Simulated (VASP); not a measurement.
# HfN (Imm2) in VASP: further runs

The runs below take HfN through single point, with PBEsol.

Program: VASP 6.6.1. These are calculated values, not measurements. Logs are shortened: lines on timing, memory, paths and dates and some standing lists are left out, and cuts for length are marked.

### 1 The cell of the first run

Symmetry: Imm2, No. 44, orthorhombic system. Conventional cell: a = 3.195 Å, b = 4.518 Å, c = 3.195 Å, α = 90.00°, β = 90.00°, γ = 90.00°. Hf (site symmetry mm2) has 6 N at 2.14 to 2.39 Å within 2.8 Å. N (site symmetry mm2) has 6 Hf at 2.14 to 2.39 Å within 2.8 Å.

### 2 Single point, PBEsol

File INCAR:

```
  PREC = Accurate
  ENCUT = 520
  EDIFF = 1E-6
  ISMEAR = 0
  SIGMA = 0.15
  LREAL = False
  LASPH = True
  NELM = 60
  ALGO = Normal
  ISIF = 2
  LWAVE = False
  LCHARG = False
  GGA = PS
  NBANDS = 14
```

File KPOINTS:

```
regular mesh
0
Gamma
  18 18 18
```

File POSCAR:

```
HfN
1.0
    0.0000000000      2.2590000000      2.2590000000
    2.2590000000      0.0000000000      2.2590000000
    2.2590000000      2.2590000000      0.0000000000
Hf N
1 1
Direct
    0.0000000000      0.0000000000      0.0000000000
    0.4452219182      0.5000000000      0.5000000000
```

Potentials or basis: VASP PAW PBE potentials, release 64 (Hf_pv, N).

The run is started by

```sh
cat potpaw_PBE.64/Hf_pv/POTCAR potpaw_PBE.64/N/POTCAR > POTCAR
mpirun -np 1 vasp_std > vasp.out
```

OUTCAR:

```text
PREC = Accurate
   ENCUT = 520
   EDIFF = 1E-6
   ISMEAR = 0
   LREAL = False
   LASPH = True
   NELM = 60
   ISIF = 2
   GGA = PS

 ion  position               nearest neighbor table
   1  0.000  0.000  0.000-   2 2.14   2 2.14   2 2.27   2 2.27   2 2.39   2 2.39
   2  0.445  0.500  0.500-   1 2.14   1 2.14   1 2.27   1 2.27   1 2.39   1 2.39

  LATTYP: Found a face centered cubic cell.
 ALAT       =     4.5180000000

  Lattice vectors:

 A1 = (   0.0000000000,   2.2590000000,   2.2590000000)
 A2 = (   2.2590000000,   0.0000000000,   2.2590000000)
 A3 = (   2.2590000000,   2.2590000000,   0.0000000000)

Analysis of symmetry for initial positions (statically):
=====================================================================
 Subroutine PRICEL returns:
 Original cell was already a primitive cell.

 Routine SETGRP: Setting up the symmetry group for a
 face centered cubic supercell.

 Subroutine GETGRP returns: Found  4 space group operations
 (whereof  4 operations were pure point group operations)
 out of a pool of 48 trial point group operations.

The static configuration has the point symmetry C_2v.

Analysis of symmetry for dynamics (positions and initial velocities):
=====================================================================
 Subroutine PRICEL returns:
 Original cell was already a primitive cell.

 Routine SETGRP: Setting up the symmetry group for a
 face centered cubic supercell.

 Subroutine GETGRP returns: Found  4 space group operations
 (whereof  4 operations were pure point group operations)
 out of a pool of 48 trial point group operations.

The dynamic configuration has the point symmetry C_2v.

 Subroutine INISYM returns: Found  4 space group operations
 (whereof  4 operations are pure point group operations),
 and found     1 'primitive' translations

----------------------------------------------------------------------------------------

                                     Primitive cell

  volume of cell :      23.0557

  direct lattice vectors                    reciprocal lattice vectors
     0.000000000  2.259000000  2.259000000    -0.221336875  0.221336875  0.221336875
     2.259000000  0.000000000  2.259000000     0.221336875 -0.221336875  0.221336875
     2.259000000  2.259000000  0.000000000     0.221336875  0.221336875 -0.221336875

  length of vectors
     3.194708437  3.194708437  3.194708437     0.383366713  0.383366713  0.383366713

  position of ions in fractional coordinates (direct lattice)
     0.000000000  0.000000000  0.000000000
     0.445221918  0.500000000  0.500000000

  ion indices of the primitive-cell ions
   primitive index   ion index
                 1           1
                 2           2

----------------------------------------------------------------------------------------

 KPOINTS: regular mesh

Automatic generation of k-mesh.
 Grid dimensions read from file:
 generate k-points for:   18   18   18

 Generating k-lattice:

  Cartesian coordinates                     Fractional coordinates (reciprocal lattice)
    -0.012296493  0.012296493  0.012296493     0.055555556  0.000000000  0.000000000
     0.012296493 -0.012296493  0.012296493     0.000000000  0.055555556  0.000000000
     0.012296493  0.012296493 -0.012296493     0.000000000  0.000000000  0.055555556

  Length of vectors
     0.021298151  0.021298151  0.021298151

  Shift w.r.t. Gamma in fractional coordinates (k-lattice)
     0.000000000  0.000000000  0.000000000

 Subroutine IBZKPT returns following result:
 ===========================================

 Found    865 irreducible k-points:

 Following reciprocal coordinates:
            Coordinates               Weight
  0.000000  0.000000  0.000000      1.000000
  0.055556  0.000000  0.000000      4.000000
  0.000000  0.055556  0.000000      4.000000
  0.111111  0.000000  0.000000      4.000000
  0.000000  0.111111  0.000000      4.000000
  0.166667  0.000000  0.000000      4.000000
[... 16 lines left out ...]
  0.000000  0.111111  0.055556      4.000000
  0.055556  0.000000  0.111111      8.000000
 [... further k-points ...]
   k-points           NKPTS =    865   k-points in BZ     NKDIM =    865   number of bands    NBANDS=     14
   number of dos      NEDOS =    301   number of ions     NIONS =      2
   total plane-waves  NPLWV =  13824
   dimension x,y,z NGX =    24 NGY =   24 NGZ =   24
   dimension x,y,z NGXF=    48 NGYF=   48 NGZF=   48
   ions per type =               1   1
   NGX,Y,Z   is equivalent  to a cutoff of  12.49, 12.49, 12.49 a.u.
   NGXF,Y,Z  is equivalent  to a cutoff of  24.98, 24.98, 24.98 a.u.
 SYSTEM =  unknown system
   PREC   = accura    normal or accurate (medium, high low for compatibility)
   ISTART =      0    job   : 0-new  1-cont  2-samecut
   ICHARG =      2    charge: 1-file 2-atom 10-const
   ISPIN  =      1    spin polarized calculation?
   LNONCOLLINEAR =      F non collinear calculations
   LSORBIT =      F    spin-orbit coupling
   LASPH  =      T    aspherical Exc in radial PAW
   ENCUT  =  520.0 eV  38.22 Ry    6.18 a.u.   5.94  5.94  5.94*2*pi/ulx,y,z
   NELM   =     60;   NELMIN=  2; NELMDL= -5     # of ELM steps
   EDIFF  = 0.1E-05   stopping-criterion for ELM
   LREAL  =      F    real-space projection
   EDIFFG = 0.1E-04   stopping-criterion for IOM
   NSW    =      0    number of steps for IOM
   IBRION =     -1    ionic relax: 0-MD 1-quasi-New 2-CG
   NFREE  =      0    steps in history (QN), initial steepest desc. (CG)
   ISIF   =      2    stress and relaxation
   ISYM   =      2    0-nonsym 1-usesym 2-fastsym
   POTIM  = 0.5000    time-step for ionic-motion
   TEBEG  =    0.0;   TEEND  =   0.0 temperature during run
   PSTRESS=    0.0 pullay stress
   NELECT =      15.0000    total number of electrons
   NUPDOWN=      -1.0000    fix difference up-down
   EMIN   =  10.00;   EMAX   =-10.00  energy-range for DOS
   EFERMI =   0.00;   METHOD = LEGACY
   ISMEAR =     0;   SIGMA  =   0.15  broadening in eV -4-tet -1-fermi 0-gaus
   EFERMI_NEDOS =   21; number of points for ismear=-14 and -15
   IALGO  =     38    algorithm
   IMIX   =      4    mixing-type and parameters
     AMIX     =   0.40;   BMIX     =  1.00
     AMIX_MAG =   1.60;   BMIX_MAG =  1.00
  volume/ion in A,a.u.               =      11.53        77.79
  Fermi-wavevector in a.u.,A,eV,Ry     =   1.418553  2.680677 27.378918  2.012294
  Thomas-Fermi vector in A             =   2.539667
   LORBIT       =      0    0 simple, 1 ext, 2 COOP (PROOUT), +10 PAW based schemes
   GGA     = PS    functional components
   LHFCALC =     F    Hartree Fock is set to
   AEXX    =    0.0000 exact exchange contribution
   IVDW    =     0    specifies the selected vdW correction
   LEPSILON=     F    determine dielectric tensor
   LRPA    =     F    only Hartree local field effects (RPA)
 non-spin polarized calculation
 Gauss-broadening in eV      SIGMA  =   0.15
  energy-cutoff  :      520.00
  volume of cell :       23.06
 maximum number of plane-waves:       636
   NGX = 11   NGY = 11   NGZ = 11

 number of electron      15.0000000 magnetization

 Free energy of the ion-electron system (eV)
  ---------------------------------------------------
  ext. energy  EPLUGINS =         0.00000000
  ---------------------------------------------------
  free energy    TOTEN  =       -22.81399601 eV

  energy without entropy =      -22.80709363  energy(sigma->0) =      -22.81054482

 E-fermi :   8.1695     XC(G=0): -12.8814

 val. band max:        8.1662882427   @ k =   0.2778  -0.3333  -0.3889
 cond. band min:       8.1707350902   @ k =  -0.1667   0.1667   0.0556
 fundamental gap:      0.0044468475
 Fermi energy:         8.1695495640

 k-point     1 :       0.0000    0.0000    0.0000
  band No.  band energies     occupation
      1     -22.8546      2.00000
      2     -22.8338      2.00000
      3     -22.8194      2.00000
      4      -9.2420      2.00000
      5       4.7145      2.00000
      6       4.7883      2.00000
      7       4.8673      2.00000
      8       7.8296      1.99865
      9       8.3080      0.19185
     10       8.3669      0.06276
     11       9.9364      0.00000
     12      10.3662      0.00000
     13      10.6380      0.00000
     14      17.6655      0.00000

 k-point     2 :       0.0556    0.0000    0.0000
  band No.  band energies     occupation
      1     -22.8815      2.00000
      2     -22.8366      2.00000
      3     -22.8277      2.00000
      4      -9.1702      2.00000
      5       4.3713      2.00000
      6       4.7108      2.00000
      7       4.7577      2.00000
      8       7.9249      1.97894
      9       8.2624      0.38137
     10       8.4069      0.02523
     11      10.1780      0.00000
     12      10.6594      0.00000
     13      10.8609      0.00000
     14      17.9140      0.00000

 k-point     3 :       0.0000    0.0556    0.0000
  band No.  band energies     occupation
      1     -22.8689      2.00000
      2     -22.8520      2.00000
      3     -22.8256      2.00000
      4      -9.1688      2.00000
      5       4.2939      2.00000
      6       4.6809      2.00000
      7       4.9220      2.00000
      8       7.8258      1.99881
      9       8.2482      0.45850
     10       8.4289      0.01449
     11      10.1567      0.00000
     12      10.6256      0.00000
     13      10.9506      0.00000
     14      17.9096      0.00000
[... 324 lines left out ...]
 k-point    23 :       0.0000    0.1111    0.0556
  band No.  band energies     occupation
      1     -22.9288      2.00000
      2     -22.8726      2.00000
      3     -22.8422      2.00000
      4      -8.9875      2.00000
      5       3.5977      2.00000
      6       4.4307      2.00000
      7       4.7768      2.00000
      8       7.7929      1.99962
      9       8.3903      0.03744
     10       8.5916      0.00007
     11      10.4334      0.00000
     12      11.0588      0.00000
     13      11.9106      0.00000
     14      18.5317      0.00000

 k-point    24 :       0.0556    0.0000    0.1111
  band No.  band energies     occupation
      1     -22.9387      2.00000
      2     -22.8664      2.00000
      3     -22.8398      2.00000
      4      -8.9832      2.00000
      5       3.6150      2.00000
      6       4.4537      2.00000
      7       4.7280      2.00000
      8       7.6378      2.00000
      9       8.4740      0.00410
     10       8.7790      0.00000
     11      10.4096      0.00000
     12      10.8358      0.00000
     13      12.0550      0.00000
     14      18.5282      0.00000

 [... further k-points ...]

------------------------ aborting loop because EDIFF is reached ----------------------------------------

  FORCE on cell =-STRESS in cart. coord.  units (eV):
  Direction    XX          YY          ZZ          XY          YZ          ZX
  --------------------------------------------------------------------------------------
  -------------------------------------------------------------------------------------
  Total       -0.7022639      0.1172624      0.1172624      0.0000000     -0.1309777      0.0000000
  in kB      -48.8013968      8.1487427      8.1487427      0.0000000     -9.1018444      0.0000000
  external PRESSURE =     -10.8346371 kB  Pullay stress =       0.0000000 kB

 VOLUME and BASIS-vectors are now :
 -----------------------------------------------------------------------------
  energy-cutoff  :      520.00
  volume of cell :       23.06
      direct lattice vectors                 reciprocal lattice vectors
     0.000000000  2.259000000  2.259000000    -0.221336875  0.221336875  0.221336875
     2.259000000  0.000000000  2.259000000     0.221336875 -0.221336875  0.221336875
     2.259000000  2.259000000  0.000000000     0.221336875  0.221336875 -0.221336875

 POSITION                                       TOTAL-FORCE (eV/Angst)
 -----------------------------------------------------------------------------------
      0.00000      0.00000      0.00000         0.000000     -1.405513     -1.405513
      2.25900      2.13526      2.13526        -0.000000      1.405513      1.405513
 -----------------------------------------------------------------------------------
    total drift:                                0.000000      0.000199      0.000199

  FREE ENERGIE OF THE ION-ELECTRON SYSTEM (eV)
  ---------------------------------------------------
  free  energy   TOTEN  =       -22.8139960059 eV

  energy  without entropy=      -22.8070936333  energy(sigma->0) =      -22.81054482
```

Wall time 78 s (1 thread of Intel Xeon 6975P-C (Granite Rapids), shared host); peak memory 0.38 GiB.

Results:

- Free energy: -22.8140 eV
- Pressure: -1.1 GPa
- Largest force: 1.988 eV/Å
- Band gap on the k mesh: zero (an odd number of electrons rules out a gap without spin polarisation)

Forces on the atoms (eV/Å):
```
Hf   0.000 -1.406 -1.406
N    0.000  1.406  1.406
```

Caveat: the cell differs from its parent crystal (all N atoms moved +0.175 Å, as atom 2 towards its neighbour atom 2 (N) at 3.195 Å); the stress differs along the axes, from -5 to 1 GPa; the PAW data sets were made with another functional, which shifts forces and pressure a little; spin-orbit coupling is left out, which moves the levels of the heavy elements; an odd number of electrons without spin polarisation forces a metal; a magnetic or distorted state may lie lower.

### 3 Single point, PBEsol

File INCAR:

```
SYSTEM = HfN
ALGO = Normal ; EDIFF = 1E-6
ENCUT = 520 ; GGA = PS
ISIF = 2 ; ISMEAR = 0
LASPH = .True. ; LCHARG = .True.
LELF = .True. ; LREAL = .False.
LVHAR = .True. ; LWAVE = .False.
NBANDS = 14 ; NELM = 100
PREC = Accurate ; SIGMA = 0.15
```

File KPOINTS:

```
k-points
0
Gamma
  18 18 18
  0 0 0
```

POSCAR: that of step 2 with these lines changed.

```diff
@@ -9,2 +9,2 @@
     0.0000000000      0.0000000000      0.0000000000
-    0.4452219182      0.5000000000      0.5000000000
+    0.4608727987      0.5000000000      0.5000000000
```

Potentials or basis: VASP PAW PBE potentials, release 64 (Hf_pv, N).

The run is started by

```sh
cat potpaw_PBE.64/Hf_pv/POTCAR potpaw_PBE.64/N/POTCAR > POTCAR
mpirun -np 1 vasp_std > vasp.out
```

Wall time 77 s (1 thread of Intel Xeon 6975P-C (Granite Rapids), shared host); peak memory 0.38 GiB.

Results (log left out):

- Free energy: -22.8994 eV
- Pressure: -3.1 GPa
- Largest force: 1.429 eV/Å
- Band gap on the k mesh: zero (an odd number of electrons rules out a gap without spin polarisation)

Forces in eV/Å, atoms in the order of the input:
```
Hf   0.000 -1.010 -1.010
N    0.000  1.010  1.010
```

Stress tensor (GPa, compression positive):
```
-5.02  0.00  0.00
 0.00 -2.11 -0.47
 0.00 -0.47 -2.11
```

Levels at points of the mesh, in eV from the Fermi level:
```tsv
k point	band 6	band 7	band 8	band 9	band 10	band 11
(0.00, 0.00, 0.00)	-3.20	-3.15	-0.35	-0.08	-0.05	1.80
(0.50, 0.00, 0.00)	-6.19	-6.15	3.20	3.71	3.77	4.55
(0.00, 0.50, 0.00)	-6.13	-6.07	3.26	3.52	3.72	4.43
(0.50, 0.50, 0.00)	-4.38	-3.66	-3.06	4.17	5.52	5.56
(0.00, 0.50, 0.50)	-4.63	-3.70	-2.76	4.20	5.51	5.57
```

Caveat: the cell differs from its parent crystal (all N atoms moved +0.125 Å, as atom 2 towards its neighbour atom 2 (N) at 3.195 Å); the cell stands under tension; the PAW data sets were made with another functional, which shifts forces and pressure a little; spin-orbit coupling is left out, which moves the levels of the heavy elements; an odd number of electrons without spin polarisation forces a metal; a magnetic or distorted state may lie lower.
